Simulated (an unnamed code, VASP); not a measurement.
Two plane-wave programs on Al

```xyz
1
Lattice="0.0000 1.9916 1.9916 1.9916 0.0000 1.9916 1.9916 1.9916 0.0000" Properties=species:S:1:pos:R:3 pbc="T T T"
Al    0.0000    0.0000    0.0000
```

Alike in both runs: task single point; functional LDA; k mesh 14 × 14 × 14; occupations methfessel-paxton of order 1, width 0.1 eV; no spin polarisation.

|  | VASP | unnamed code |
| --- | --- | --- |
| version | VASP 6.6.1 | unnamed code |
| potentials or method | VASP PAW LDA potentials, release 64 (Al), cutoff 520 eV | plane waves (420 eV) with PAW, scalar-relativistic |
| valence electrons in the cell | 3 | 3 |

|  | VASP | unnamed code | unnamed code less VASP |
| --- | --- | --- | --- |
| pressure (GPa) | -0.2 | -0.2 | -0.07 |

LDA's correlation is that of Perdew and Zunger in VASP and of Perdew and Wang (1992) in the unnamed code.

Run times:

- unnamed code: 0.47 s of wall time on 2 threads of an Arm Neoverse V1, started by `dft run input.yaml --threads 2 --pin off --max-ram 5120MiB --backend cpu --events-out ev --progress --plain --runs-dir out`.

Each run was timed once on a host shared with other jobs, which can slow it. A time includes anything else that the run computed. The unnamed code was a development build.
